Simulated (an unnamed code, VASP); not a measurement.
## TaC in VASP and in the unnamed code

```
CELL_PARAMETERS angstrom
1.58311 0.91401 2.58075
-1.58311 0.91401 2.58075
0.00000 -1.82802 2.58075
ATOMIC_POSITIONS crystal
Ta 0.00000 0.00000 0.00000
C 0.50000 0.50000 0.50000
```

Alike in both runs: functional PBE; k mesh 6 × 6 × 6; occupations gaussian, width 0.2 eV; no spin polarisation.

The unnamed code relaxed the structure, and its values are those at the end. VASP's run is a single point on that final structure, the one shown.

```csv
,VASP,unnamed code
version,VASP 6.6.1,unnamed code
potentials or method,"VASP PAW PBE potentials, release 64 (Ta_pv, C), cutoff 600 eV","scalar-relativistic, plane waves, PAW"
valence electrons in the cell,15,17
```

```tsv
	VASP	unnamed code	unnamed code less VASP
gap on the k mesh at the Fermi level (eV)	none	none	-
pressure (GPa)	0.6	0.0	-0.54
```

A gap of «none» marks a metal or a gap that the smearing closes. VASP's potentials hold 15 valence electrons a cell and the unnamed code's 17, so a difference there can come from the potentials and not from the codes.

The k mesh is coarse, so the values compare programs but aren't converged. Neither program's run includes spin-orbit coupling.

How long it took:

- unnamed code: 8.7 s of wall time on 1 thread of an Arm Neoverse V1, started by `dft run input.yaml --threads 1 --pin off --max-ram 2560MiB --backend cpu --events-out ev --progress --plain --runs-dir out`.

Each time is that of a single run on a host shared with other jobs, which can slow it. The unnamed code's time covers its whole relaxation, of 8 steps. The unnamed code was a development build.
